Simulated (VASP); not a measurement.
Write the native input for VASP 6.6.1 that does the following.

| Item | Value |
| --- | --- |
| Task | single point |
| Functional | PBEsol |
| Potentials or basis | VASP PAW PBE potentials, release 64 (Al, H) |
| Cutoff | 520 eV |
| k mesh | 2 × 2 × 2 |
| Occupations | fermi-dirac, width 0.1 eV |
| Spin | no spin polarisation |
| Dipole correction | no |
| Further INCAR settings | LREAL = Auto; ALGO = Normal; EDIFF = 1e-06; NBANDS = 70 |

The structure of Al32H (a cell with a defect) lies in POSCAR:

```
Al32H
1.0
    8.1000000000      0.0000000000      0.0000000000
    0.0000000000      8.1000000000      0.0000000000
    0.0000000000      0.0000000000      8.1000000000
Al H
32 1
Direct
    0.5008794896     -0.0011930662      0.0009758927
    0.7490520621      0.2512194386      0.0009689223
    0.7490442937     -0.0012046705      0.2491407206
    0.0025605426      0.0025767537     -0.0002398135
    0.2474278380      0.2474441743     -0.0002580342
    0.4908514452      0.4907860244     -0.0092759715
    0.7592122705      0.7591486802     -0.0092391370
    0.2474047863      0.0025872942      0.2503415095
    0.5008749840      0.2512736768      0.2491460487
    0.7592772233      0.4907578829      0.2591465459
    0.4996648010      0.0025759433      0.5025904010
    0.7502786665      0.2474442984      0.5025786258
    0.7502457176      0.0025874148      0.7474353578
   -0.0012692788      0.5009161921      0.0009624440
    0.2511424432      0.7490887904      0.0009821946
    0.0025986079      0.2473935804      0.2503070503
    0.2511679135      0.5009378683      0.2491332898
    0.4907641697      0.7592730164      0.2592055780
   -0.0009236455     -0.0008898899      0.4991442612
    0.2508652274      0.2508995660      0.4991499097
    0.5008928094      0.5009428702      0.4988745758
    0.7490329722      0.7490830497      0.4988884225
    0.2508758603     -0.0008947634      0.7509430026
    0.4997140428      0.2473941707      0.7474085012
    0.7490638952      0.5009106649      0.7513108998
   -0.0013096611      0.7491072052      0.2491536735
    0.0025613146      0.4997141655      0.5025920091
    0.2474299733      0.7503276073      0.5025764855
   -0.0009414561      0.2509229748      0.7509558053
    0.2474037713      0.4997288905      0.7474345126
    0.5008612146      0.7491134333      0.7513396900
    0.0025967165      0.7502601649      0.7474098314
    0.6243254891      0.6252343978      0.1260422951
```

These files were run (other wordings do the same):

INCAR

```
PREC     = Accurate       # precision mode
ENCUT    = 520            # plane-wave cutoff, eV
EDIFF    = 1E-6           # SCF threshold, eV
ISMEAR   = -1             # smearing method
SIGMA    = 0.1            # smearing width, eV
LREAL    = Auto         
LASPH    = True           # aspherical terms in the spheres
NELM     = 80             # most SCF steps
ALGO     = Normal         # electronic algorithm
ISIF     = 2              # what is computed and relaxed
LWAVE    = False          # write WAVECAR
LCHARG   = False          # write CHGCAR
GGA      = PS             # functional
NBANDS   = 70             # bands
```

KPOINTS

```
Automatic mesh
0
Gamma
  2 2 2
```

Potentials or basis: VASP PAW PBE potentials, release 64 (Al, H).

The run is started by

```console
$ cat potpaw_PBE.64/Al/POTCAR potpaw_PBE.64/H/POTCAR > POTCAR
$ mpirun -np 1 vasp_std > vasp.out
```

Results of the run:

| Property | Result |
| --- | --- |
| Pressure | -1.1 GPa |
| Largest force | 0.027 eV/Å |

Caveat: the k points lie up to 0.39 Å⁻¹ apart; the PAW data sets were made with another functional, which shifts forces and pressure a little.

It took 2.5 min on 1 thread of Intel(R) Xeon(R) 6975P-C (Granite Rapids), with other jobs on the host, peak memory 0.55 GiB.
